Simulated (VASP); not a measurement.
Set up this calculation in VASP 6.6.1, as the native input.

```
Task                   : single point
Functional             : r2SCAN
Potentials or basis    : VASP PAW PBE potentials, release 64 (V_sv, O)
Cutoff                 : 660 eV
k mesh                 : 4 × 4 × 7
Occupations            : gaussian, width 0.05 eV
Spin                   : collinear spin, antiferromagnetic start
Starting moments       : [1.0, -1.0, 0.0, 0.0, 0.0, 0.0] μB
Dipole correction      : no
Further INCAR settings : ALGO = Normal; EDIFF = 1e-06; NBANDS = 38
```

Crystal: VO2.

```
CELL_PARAMETERS angstrom
4.55460 0.00000 0.00000
0.00000 4.55460 0.00000
0.00000 0.00000 2.85280
ATOMIC_POSITIONS crystal
V 0.00000 0.00000 0.00000
V 0.50000 0.50000 0.50000
O 0.30010 0.30010 0.00000
O 0.19990 0.80010 0.50000
O 0.69990 0.69990 0.00000
O 0.80010 0.19990 0.50000
```

One way to write it, as run:

POSCAR

```
VO2
1.0
    4.5546007500      0.0000000000      0.0000000000
    0.0000000000      4.5546007500      0.0000000000
    0.0000000000      0.0000000000      2.8528004700
V O
2 4
Direct
    0.0000000000      0.0000000000      0.0000000000
    0.5000000000      0.5000000000      0.5000000000
    0.3001000000      0.3001000000      0.0000000000
    0.1999000000      0.8001000000      0.5000000000
    0.6999000000      0.6999000000      0.0000000000
    0.8001000000      0.1999000000      0.5000000000
```

INCAR.step1

```
SYSTEM = VO2
PREC = Accurate
ENCUT = 660
ISMEAR = 0
SIGMA = 0.05
LREAL = .False.
LASPH = .True.
NELM = 200
ISPIN = 2
MAGMOM = 1 -1 0 0 0 0
LMAXMIX = 4
NBANDS = 38
GGA = PE
ALGO = Normal
EDIFF = 1E-5
LWAVE = .True.
LCHARG = .False.
GGA_COMPAT = .False.
```

INCAR.step2

```
SYSTEM = VO2
PREC = Accurate
ENCUT = 660
EDIFF = 1E-6
ISMEAR = 0
SIGMA = 0.05
LREAL = .False.
LASPH = .True.
NELM = 200
ALGO = Normal
ISIF = 2
LWAVE = .False.
LCHARG = .True.
ISPIN = 2
MAGMOM = 1 -1 0 0 0 0
LORBIT = 11
LMAXMIX = 4
METAGGA = R2SCAN
LMIXTAU = .True.
LELF = .True.
LVHAR = .True.
NBANDS = 38
ISTART = 1
GGA_COMPAT = .False.
```

KPOINTS

```
Automatic mesh
0
Gamma
  4 4 7
  0 0 0
```

Potentials or basis: VASP PAW PBE potentials, release 64 (V_sv, O).

Launch:

```console
$ cat potpaw_PBE.64/V_sv/POTCAR potpaw_PBE.64/O/POTCAR > POTCAR
$ cp INCAR.step1 INCAR
$ mpirun -np 1 vasp_std > vasp.out
$ cp INCAR.step2 INCAR
$ mpirun -np 1 vasp_std > vasp.out
```

Results of the run:

- Pressure: -3.7 GPa
- Largest force: 0.058 eV/Å
- Band gap on the k mesh: zero (filled and empty bands overlap)
- Net moment: 0.00 μB per cell
- Site moments: V +0.75, -0.75; O +0.00, -0.00 (each value once) μB
- Valence electrons inside the program's atomic spheres: V 11.45; O 5.08

Caveat: the cell stands under tension; the PAW data sets were made with another functional, which shifts forces and pressure a little; semilocal functionals often make such compounds metallic where correlation or magnetic order opens a gap, which also shifts bond lengths.

Run time: 8.3 min on 1 thread of AMD EPYC 7R43 64-Core Processor (Zen 3) (shared host), peak memory 0.27 GiB.
